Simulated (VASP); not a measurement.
Set up this calculation in VASP 6.6.1, as the native input.

```
Task                   : single point
Functional             : LDA
Potentials or basis    : VASP PAW LDA potentials, release 64 (Mg, Zn, S)
Cutoff                 : 600 eV
k mesh                 : 4 × 4 × 4
Occupations            : gaussian, width 0.01 eV
Spin                   : no spin polarisation
Dipole correction      : no
Further INCAR settings : ALGO = Normal; EDIFF = 1e-06; NBANDS = 41
```

The structure of MgZn3S4 lies in POSCAR:

```
MgZn3S4
1.0
    5.3702998154      0.0000000000      0.0000000000
    0.0000000000      5.3702998154      0.0000000000
    0.0000000000      0.0000000000      5.3702998154
Mg Zn S
1 3 4
Direct
    0.5000000000      0.5000000000      0.5000000000
    0.0000000000      0.0000000000      0.5000000000
    0.0000000000      0.5000000000      0.0000000000
    0.5000000000      0.0000000000      0.0000000000
    0.7573215249      0.7573215249      0.2426784751
    0.7573215249      0.2426784751      0.7573215249
    0.2426784751      0.7573215249      0.7573215249
    0.2426784751      0.2426784751      0.2426784751
```

One way to write it, as run:

INCAR

```
ALGO     = Normal         # electronic algorithm
EDIFF    = 1E-6           # SCF threshold, eV
ENCUT    = 600            # plane-wave cutoff, eV
GGA      = CA             # functional
GGA_COMPAT= F            
ISIF     = 2              # what is computed and relaxed
ISMEAR   = 0              # smearing method
LASPH    = T              # aspherical terms in the spheres
LCHARG   = F              # write CHGCAR
LREAL    = F              # projectors in reciprocal space
LWAVE    = F              # write WAVECAR
NBANDS   = 41             # bands
NELM     = 120            # most SCF steps
PREC     = Accurate       # precision mode
SIGMA    = 0.01           # smearing width, eV
```

KPOINTS

```
k-points
0
Gamma
  4 4 4
```

Potentials or basis: VASP PAW LDA potentials, release 64 (Mg, Zn, S).

Command:

```sh
$ cat potpaw_LDA.64/Mg/POTCAR potpaw_LDA.64/Zn/POTCAR potpaw_LDA.64/S/POTCAR > POTCAR
$ mpirun -np 1 vasp_std > vasp.out
```

It gave:

The pressure is -0.1 GPa and the largest force is 0.022 eV/Å. The band gap on the k mesh is 2.36 eV.

Wall time 100 s on 1 thread of Intel(R) Xeon(R) Processor (Emerald Rapids), with other jobs on the host, peak memory 0.29 GiB.
